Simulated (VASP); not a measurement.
Wanted: the native input for a VASP 6.6.1 run.

```yaml
Task: single point
Functional: LDA
Potentials_or_basis: VASP PAW LDA potentials, release 64 (B_h, N_h)
Cutoff: 1330 eV
k_mesh: 10 × 10 × 10
Occupations: gaussian, width 0.1 eV
Spin: no spin polarisation
Dipole_correction: no
Further_INCAR_settings: ALGO = Normal; EDIFF = 1e-06; NBANDS = 11
```

The structure of BN lies in POSCAR:

```
BN
1.0
    0.0000000000      1.7899407191      1.7899407191
    1.7899407191      0.0000000000      1.7899407191
    1.7899407191      1.7899407191      0.0000000000
B N
1 1
Direct
    0.0000000000      0.0000000000      0.0000000000
    0.2500000000      0.2500000000      0.2500000000
```

One way to write it, as run:

INCAR

```
PREC = Accurate
ENCUT = 1330
EDIFF = 1E-6
ISMEAR = 0
SIGMA = 0.1
LREAL = F
LASPH = T
NELM = 120
ALGO = Normal
ISIF = 2
LWAVE = F
LCHARG = F
GGA = CA
NBANDS = 11
GGA_COMPAT = F
```

KPOINTS

```
Automatic mesh
0
Gamma
  10 10 10
```

Potentials or basis: VASP PAW LDA potentials, release 64 (B_h, N_h).

Command:

```sh
$ cat potpaw_LDA.64/B_h/POTCAR potpaw_LDA.64/N_h/POTCAR > POTCAR
$ mpirun -np 1 vasp_std > vasp.out
```

It gave:

- Pressure: 0.9 GPa
- Band gap on the k mesh: 4.38 eV (least direct gap 8.83 eV)

It took 15 s on 1 thread of AMD EPYC 7R13 Processor (Zen 3) (shared host), peak memory 0.12 GiB.
